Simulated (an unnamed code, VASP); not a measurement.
**Rh in VASP and in the unnamed code**

File INCAR:

```
PREC = Accurate
ENCUT = 520
EDIFF = 1E-7
ISMEAR = 0
SIGMA = 0.15
LREAL = False
LASPH = True
NELM = 60
ALGO = Fast
ISIF = 2
LWAVE = False
LCHARG = True
GGA = PS
LELF = True
LVHAR = True
NBANDS = 14
```

File KPOINTS:

```
Automatic mesh
0
Gamma
  22 22 22
```

File POSCAR:

```
Rh
1.0
    0.0000000000      1.9966275000      1.8064725000
    1.9966275000      0.0000000000      1.8064725000
    1.9966275000      1.9966275000      0.0000000000
Rh
1
Direct
    0.0000000000      0.0000000000      0.0000000000
```

Input for the unnamed code:

```yaml
crystal:
  lattice:
    - [0.0, 1.9966275, 1.8064725]
    - [1.9966275, 0.0, 1.8064725]
    - [1.9966275, 1.9966275, 0.0]
  atoms:
    - { symbol: Rh, position: [0.0, 0.0, 0.0] }
basis:
  ecutwfc: 420
kpoints:
  mp_grid: { grid: [22, 22, 22] }
hamiltonian:
  xc: pbesol
scf:
  occupations: { method: gaussian, width: 0.15 }
output:
  forces: true
  stress: true
  eigenvalues: true
```

Change from the starting cell: strain +0.050 along x and y, -0.050 along z, atoms carried along.

Alike in both runs: task single point; functional PBEsol; k mesh 22 × 22 × 22; occupations gaussian, width 0.15 eV; no spin polarisation.

|  | VASP | unnamed code |
| --- | --- | --- |
| version | VASP 6.6.1 | unnamed code |
| potentials or method | VASP PAW PBE potentials, release 64 (Rh_pv) | scalar-relativistic, plane waves, PAW |
| plane-wave cutoff (eV) | 520 | 420 |
| valence electrons in the cell | 15 | 17 |

|  | VASP | unnamed code | unnamed code less VASP |
| --- | --- | --- | --- |
| gap on the k mesh at the Fermi level (eV) | none | none | - |
| pressure (GPa) | -14.9 | -14.8 | +0.08 |
| traceless stress, the component that is largest in VASP (GPa) | 12.51 | 12.54 | +0.028 |

VASP's potentials were made for PBE, not for PBEsol. A gap of «none» marks a metal or a gap that the smearing closes. With one functional, cell and mesh, what is left measures potentials, basis and numerics. VASP's potentials hold 15 valence electrons a cell and the unnamed code's 17, so a difference there can come from the potentials and not from the codes.

How long it took:

- unnamed code: 5.4 s of wall time on 1 thread of an Intel Xeon Platinum 8488C (Sapphire Rapids), started by `dft run input.yaml --threads 1 --pin off --max-ram 2560MiB --backend cpu --events-out ev --progress --plain --runs-dir out`.

Each run was timed once on a shared host, so it is rough. A time includes anything else that the run computed. The unnamed code was a development build.
